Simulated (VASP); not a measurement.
# Nd3Si2I (P-62m) in VASP: relaxation of cell and atoms with PBE

Aim: the relaxation of cell and atoms of Nd3Si2I with PBE.

Everything below comes from runs of VASP 6.6.1. Logs are shortened: lines on timing, memory, paths and dates and some standing lists are left out, and cuts for length are marked.

## 1. The cell of the first run

The structure is hexagonal, space group P-62m (No. 189). The conventional cell has a = 6.356 Å, b = 6.356 Å, c = 4.818 Å, α = 90.00°, β = 90.00°, γ = 120.00°. Nd (site symmetry m2m) has 2 Si at 2.08 Å and 1 I at 2.19 Å within 2.8 Å. Within 2.8 Å of Si (site symmetry -6) lie 3 Nd at 2.08 Å. I (site symmetry -62m) has 3 Nd at 2.19 Å within 2.9 Å.

The cell was generated, and may not be a known phase.

## 2. Relaxation of cell and atoms, PBE

File INCAR:

```
SYSTEM = Nd3Si2I
PREC = Accurate
ENCUT = 500
EDIFF = 1E-7
ISMEAR = 0
SIGMA = 0.15
LREAL = .False.
LASPH = .True.
NELM = 200
ALGO = Normal
ISIF = 3
LWAVE = .False.
LCHARG = .False.
GGA = PE
IBRION = 2
NSW = 36
EDIFFG = -0.08
GGA_COMPAT = .False.
NELMIN = 4
LMAXMIX = 6
```

File KPOINTS:

```
regular mesh
0
Gamma
  2 2 3
  0 0 0
```

File POSCAR:

```
Nd3Si2I
1.0
    6.3559384900      0.0000000000      0.0000000000
   -3.1779692500      5.5044042000      0.0000000000
    0.0000000000      0.0000000000      4.8182232700
Nd Si I
3 2 1
Direct
    0.3452832500      0.0000000000      0.5000000000
    0.0000000000      0.3452832500      0.5000000000
    0.6547167500      0.6547167500      0.5000000000
    0.3333333300      0.6666666700      0.5000000000
    0.6666666700      0.3333333300      0.5000000000
    0.0000000000      0.0000000000      0.5000000000
```

Potentials or basis: VASP PAW PBE potentials, release 64 (Nd_3, Si, I), 4f in core.

Started as:

```
cat potpaw_PBE.64/Nd_3/POTCAR potpaw_PBE.64/Si/POTCAR potpaw_PBE.64/I/POTCAR > POTCAR
mpirun -np 1 vasp_std > vasp.out
```

OUTCAR:

```text
SYSTEM = Nd3Si2I
   PREC = Accurate
   ENCUT = 500
   EDIFF = 1E-7
   ISMEAR = 0
   LREAL = .False.
   LASPH = .True.
   NELM = 200
   ISIF = 3
   GGA = PE
   IBRION = 2
   NSW = 36
   EDIFFG = -0.08
   NELMIN = 4

 ion  position               nearest neighbor table
   1  0.345  0.000  0.500-   4 2.08   5 2.08   6 2.19   2 3.61   2 3.61   3 3.61   3 3.61   3 3.80
                             2 3.80
   2  0.000  0.345  0.500-   5 2.08   4 2.08   6 2.19   1 3.61   3 3.61   1 3.61   3 3.61   3 3.80
                             1 3.80
   3  0.655  0.655  0.500-   4 2.08   5 2.08   6 2.19   2 3.61   2 3.61   1 3.61   1 3.61   1 3.80
                             2 3.80
   4  0.333  0.667  0.500-   1 2.08   2 2.08   3 2.08
   5  0.667  0.333  0.500-   2 2.08   1 2.08   3 2.08
   6  0.000  0.000  0.500-   3 2.19   1 2.19   2 2.19

  LATTYP: Found a hexagonal cell.
 ALAT       =     6.3559384900
 C/A-ratio  =     0.7580663780

  Lattice vectors:

 A1 = (   6.3559384900,   0.0000000000,   0.0000000000)
 A2 = (  -3.1779692500,   5.5044042000,   0.0000000000)
 A3 = (   0.0000000000,   0.0000000000,   4.8182232700)

Analysis of symmetry for initial positions (statically):
=====================================================================
 Subroutine PRICEL returns:
 Original cell was already a primitive cell.

 Routine SETGRP: Setting up the symmetry group for a
 hexagonal supercell.

 Subroutine GETGRP returns: Found 12 space group operations
 (whereof 12 operations were pure point group operations)
 out of a pool of 24 trial point group operations.

The static configuration has the point symmetry D_3h.

Analysis of symmetry for dynamics (positions and initial velocities):
=====================================================================
 Subroutine PRICEL returns:
 Original cell was already a primitive cell.

 Routine SETGRP: Setting up the symmetry group for a
 hexagonal supercell.

 Subroutine GETGRP returns: Found 12 space group operations
 (whereof 12 operations were pure point group operations)
 out of a pool of 24 trial point group operations.

The dynamic configuration has the point symmetry D_3h.

 Subroutine INISYM returns: Found 12 space group operations
 (whereof 12 operations are pure point group operations),
 and found     1 'primitive' translations

----------------------------------------------------------------------------------------

                                     Primitive cell

  volume of cell :     168.5687

  direct lattice vectors                    reciprocal lattice vectors
     6.355938490  0.000000000  0.000000000     0.157333178  0.090836353  0.000000000
    -3.177969250  5.504404200  0.000000000     0.000000000  0.181672705  0.000000000
     0.000000000  0.000000000  4.818223270     0.000000000  0.000000000  0.207545384

  length of vectors
     6.355938490  6.355938495  4.818223270     0.181672705  0.181672705  0.207545384

  position of ions in fractional coordinates (direct lattice)
     0.345283250  0.000000000  0.500000000
     0.000000000  0.345283250  0.500000000
     0.654716750  0.654716750  0.500000000
     0.333333330  0.666666670  0.500000000
     0.666666670  0.333333330  0.500000000
     0.000000000  0.000000000  0.500000000

  ion indices of the primitive-cell ions
   primitive index   ion index
                 1           1
                 2           2
                 3           3
                 4           4
                 5           5
                 6           6

----------------------------------------------------------------------------------------

 KPOINTS: regular mesh

Automatic generation of k-mesh.
 Grid dimensions read from file:
 generate k-points for:    2    2    3

 Generating k-lattice:

  Cartesian coordinates                     Fractional coordinates (reciprocal lattice)
     0.078666589  0.045418176  0.000000000     0.500000000  0.000000000  0.000000000
     0.000000000  0.090836352  0.000000000     0.000000000  0.500000000  0.000000000
     0.000000000  0.000000000  0.069181795     0.000000000  0.000000000  0.333333333

  Length of vectors
     0.090836353  0.090836352  0.069181795

  Shift w.r.t. Gamma in fractional coordinates (k-lattice)
     0.000000000  0.000000000  0.000000000

 Subroutine IBZKPT returns following result:
 ===========================================

 Found      4 irreducible k-points:

 Following reciprocal coordinates:
            Coordinates               Weight
  0.000000  0.000000  0.000000      1.000000
  0.500000  0.000000  0.000000      3.000000
  0.000000  0.000000  0.333333      2.000000
  0.500000  0.000000  0.333333      6.000000
   k-points           NKPTS =      4   k-points in BZ     NKDIM =      4   number of bands    NBANDS=     28
   number of dos      NEDOS =    301   number of ions     NIONS =      6
   total plane-waves  NPLWV =  82944
   dimension x,y,z NGX =    48 NGY =   48 NGZ =   36
   dimension x,y,z NGXF=    96 NGYF=   96 NGZF=   72
   ions per type =               3   2   1
   NGX,Y,Z   is equivalent  to a cutoff of  12.55, 12.55, 12.42 a.u.
   NGXF,Y,Z  is equivalent  to a cutoff of  25.11, 25.11, 24.84 a.u.
 SYSTEM =  Nd3Si2I
   PREC   = accura    normal or accurate (medium, high low for compatibility)
   ISTART =      0    job   : 0-new  1-cont  2-samecut
   ICHARG =      2    charge: 1-file 2-atom 10-const
   ISPIN  =      1    spin polarized calculation?
   LNONCOLLINEAR =      F non collinear calculations
   LSORBIT =      F    spin-orbit coupling
   LASPH  =      T    aspherical Exc in radial PAW
   ENCUT  =  500.0 eV  36.75 Ry    6.06 a.u.  11.59 11.59  8.78*2*pi/ulx,y,z
   NELM   =    200;   NELMIN=  4; NELMDL= -5     # of ELM steps
   EDIFF  = 0.1E-06   stopping-criterion for ELM
   LREAL  =      F    real-space projection
   EDIFFG = -.8E-01   stopping-criterion for IOM
   NSW    =     36    number of steps for IOM
   IBRION =      2    ionic relax: 0-MD 1-quasi-New 2-CG
   NFREE  =      1    steps in history (QN), initial steepest desc. (CG)
   ISIF   =      3    stress and relaxation
   ISYM   =      2    0-nonsym 1-usesym 2-fastsym
   POTIM  = 0.5000    time-step for ionic-motion
   TEBEG  =    0.0;   TEEND  =   0.0 temperature during run
   PSTRESS=    0.0 pullay stress
   NELECT =      48.0000    total number of electrons
   NUPDOWN=      -1.0000    fix difference up-down
   EMIN   =  10.00;   EMAX   =-10.00  energy-range for DOS
   EFERMI =   0.00;   METHOD = LEGACY
   ISMEAR =     0;   SIGMA  =   0.15  broadening in eV -4-tet -1-fermi 0-gaus
   EFERMI_NEDOS =   21; number of points for ismear=-14 and -15
   IALGO  =     38    algorithm
   IMIX   =      4    mixing-type and parameters
     AMIX     =   0.40;   BMIX     =  1.00
     AMIX_MAG =   1.60;   BMIX_MAG =  1.00
  volume/ion in A,a.u.               =      28.09       189.59
  Fermi-wavevector in a.u.,A,eV,Ry     =   1.077034  2.035300 15.782802  1.160003
  Thomas-Fermi vector in A             =   2.212935
   LORBIT       =      0    0 simple, 1 ext, 2 COOP (PROOUT), +10 PAW based schemes
   GGA     = PE    functional components
   LHFCALC =     F    Hartree Fock is set to
   AEXX    =    0.0000 exact exchange contribution
   IVDW    =     0    specifies the selected vdW correction
   LEPSILON=     F    determine dielectric tensor
   LRPA    =     F    only Hartree local field effects (RPA)
 conjugate gradient relaxation of ions
 non-spin polarized calculation
 Gauss-broadening in eV      SIGMA  =   0.15
  energy-cutoff  :      500.00
  volume of cell :      168.57
 maximum number of plane-waves:      4296
 NGX is ok and might be reduce to    48
   NGX = 23   NGY = 23   NGZ = 17

--------------------------------------- Ionic step        1  -------------------------------------------

 number of electron      48.0000002 magnetization

 Free energy of the ion-electron system (eV)
  ---------------------------------------------------
  ext. energy  EPLUGINS =         0.00000000
  ---------------------------------------------------
  free energy    TOTEN  =         9.50665352 eV

  energy without entropy =        9.57813599  energy(sigma->0) =        9.54239475

 E-fermi :   4.1544     XC(G=0):  -8.9913

 val. band max:        4.0883874538   @ k =   0.5000   0.0000   0.0000
 cond. band min:       4.1575875838   @ k =   0.0000   0.0000   0.0000
 fundamental gap:      0.0692001300
 Fermi energy:         4.1543767226

 k-point     1 :       0.0000    0.0000    0.0000
  band No.  band energies     occupation
      1     -33.5547      2.00000
      2     -33.3300      2.00000
      3     -33.3300      2.00000
      4     -18.0868      2.00000
      5     -16.3632      2.00000
      6     -16.3632      2.00000
[... 226 lines left out ...]
  FREE ENERGIE OF THE ION-ELECTRON SYSTEM (eV)
  ---------------------------------------------------
  free  energy   TOTEN  =       -14.6729660810 eV

  energy  without entropy=      -14.5780505507  energy(sigma->0) =      -14.62550832

 E-fermi :  -1.0760     XC(G=0):  -5.3491

 val. band max:       -1.0932222126   @ k =   0.0000   0.0000   0.3333
 cond. band min:      -0.4666749597   @ k =   0.0000   0.0000   0.3333
 fundamental gap:      0.6265472529
 Fermi energy:        -1.0759953072

 k-point     1 :       0.0000    0.0000    0.0000
  band No.  band energies     occupation
      1     -41.0717      2.00000
      2     -41.0717      2.00000
      3     -41.0716      2.00000
      4     -22.2422      2.00000
      5     -22.2422      2.00000
      6     -22.2422      2.00000
[... 113 lines left out ...]
     27      -0.4117      0.00000
     28      -0.2667      0.00000

[... ionic steps 4 to 20 ...]

--------------------------------------- Ionic step       21  -------------------------------------------

 number of electron      48.0000000 magnetization

------------------------ aborting loop because EDIFF is reached ----------------------------------------

  FORCE on cell =-STRESS in cart. coord.  units (eV):
  Direction    XX          YY          ZZ          XY          YZ          ZX
  --------------------------------------------------------------------------------------
  -------------------------------------------------------------------------------------
  Total        0.4706777      0.4706777     -0.5929128     -0.0000000     -0.0000000     -0.0000000
  in kB        3.1459366      3.1459366     -3.9629366     -0.0000000     -0.0000000     -0.0000000
  external PRESSURE =       0.7763122 kB  Pullay stress =       0.0000000 kB
[... 65 lines left out ...]
  energy  without entropy=      -25.7332467466  energy(sigma->0) =      -25.76008677

--------------------------------------- Ionic step       23  -------------------------------------------

 number of electron      48.0000001 magnetization

 Free energy of the ion-electron system (eV)
  ---------------------------------------------------
  ext. energy  EPLUGINS =         0.00000000
  ---------------------------------------------------
  free energy    TOTEN  =       -25.82090004 eV

  energy without entropy =      -25.76743070  energy(sigma->0) =      -25.79416537

 E-fermi :   2.3126     XC(G=0):  -8.1540

 val. band max:        2.1361985015   @ k =   0.0000   0.0000   0.3333
 cond. band min:       2.3430066551   @ k =   0.5000   0.0000   0.3333
 fundamental gap:      0.2068081537
 Fermi energy:         2.3125524009

 k-point     1 :       0.0000    0.0000    0.0000
  band No.  band energies     occupation
      1     -35.6743      2.00000
      2     -35.6725      2.00000
      3     -35.6725      2.00000
      4     -16.9980      2.00000
      5     -16.9523      2.00000
      6     -16.9523      2.00000
[... 146 lines left out ...]
  FREE ENERGIE OF THE ION-ELECTRON SYSTEM (eV)
  ---------------------------------------------------
  free  energy   TOTEN  =       -25.8209000425 eV

  energy  without entropy=      -25.7674307019  energy(sigma->0) =      -25.79416537

 reached required accuracy - stopping structural energy minimisation
```

Wall time 5.4 min (1 thread of Intel Xeon 6975P-C (Granite Rapids), shared host); peak memory 0.3 GiB.

Results:

| Item | Value |
| --- | --- |
| Free energy | -25.8209 eV |
| Relaxed volume | 39.66 Å³/atom |
| Relaxed cell | a = 8.834 Å, b = 8.834 Å, c = 3.521 Å, α = 90.00°, β = 90.00°, γ = 120.00° |
| Space group after relaxing (to 0.1 Å) | P-62m (No. 189) |
| Energy gained by relaxing | 5887.9 meV/atom |
| Ionic steps | 23 |
| Pressure after relaxing | 0.1 GPa |
| Largest force after relaxing | 0.065 eV/Å |
| Band gap on the k mesh | zero (bands 24 and 25 overlap by 0.37 eV) |

Forces on the atoms (eV/Å):
```
Nd   0.065  0.000  0.000
Nd  -0.032  0.056  0.000
Nd  -0.032 -0.056  0.000
Si   0.000  0.000  0.000
Si   0.000  0.000  0.000
I    0.000  0.000  0.000
```

The path:
```
step  energy change (eV)  largest force (eV/Å)  pressure (GPa)  volume (Å³)
   1              0.0000                8.9168           86.55       168.57
   2            -20.4629                0.3362           -4.43       732.88
   3            -24.1796                0.3027           -4.38       624.05
   4            -26.7687                0.2615           -4.63       550.00
   5            -33.4214                0.7799           -1.01       332.74
   6            -33.4265                0.9162            0.21       318.33
   7            -33.5005                0.7607           -0.49       325.95
   8            -33.5029                0.7990           -0.23       322.32
   9            -33.6499                0.7328           -0.53       318.29
  10            -34.1954                0.4521           -1.50       305.71
  11            -34.8374                0.5978           -3.07       278.24
  12            -34.8964                0.6690           -2.90       273.16
  13            -34.9800                0.8435           -2.41       262.10
  14            -34.8753                1.2721           -0.79       240.56
  15            -34.9935                0.9199           -2.15       257.60
  16            -35.0570                0.8652           -1.86       255.23
  17            -35.1894                0.6820           -0.87       248.17
  18            -35.1480                0.2303            1.71       234.33
  19            -35.2244                0.5215            0.06       242.60
  20            -35.2542                0.4418            0.05       241.89
  21            -35.3131                0.2219            0.08       239.71
  22            -35.2936                0.1415            0.35       235.21
  23            -35.3276                0.0648            0.15       237.94
```

Final structure:
```yaml
crystal:
  lattice:
    - [8.83367, 0.00000, 0.00000]
    - [-4.41683, 7.65018, 0.00000]
    - [0.00000, 0.00000, 3.52098]
  atoms:
    - { symbol: Nd, position: [0.36014, 0.00000, 0.50000] }
    - { symbol: Nd, position: [0.00000, 0.36014, 0.50000] }
    - { symbol: Nd, position: [0.63986, 0.63986, 0.50000] }
    - { symbol: Si, position: [0.33333, 0.66667, 0.50000] }
    - { symbol: Si, position: [0.66667, 0.33333, 0.50000] }
    - { symbol: I, position: [0.00000, 0.00000, 0.50000] }
```

Caveat: the k points lie up to 0.59 Å⁻¹ apart in the final cell; the volume moved by over 15 % at a fixed basis, so the end points are rough; spin-orbit coupling is left out, which moves the levels of the heavy elements; the 4f electrons are frozen in the core, so they carry no moment and show no levels; the run has no spin polarisation; the relaxation stopped at a loose force limit of 0.08 eV/Å, so its end isn't a converged minimum. Spin polarisation is off, so any magnetic state and its effect on volume and gap are missing.

The gap in the log of VASP goes by the Fermi energy; the results here count the filled bands.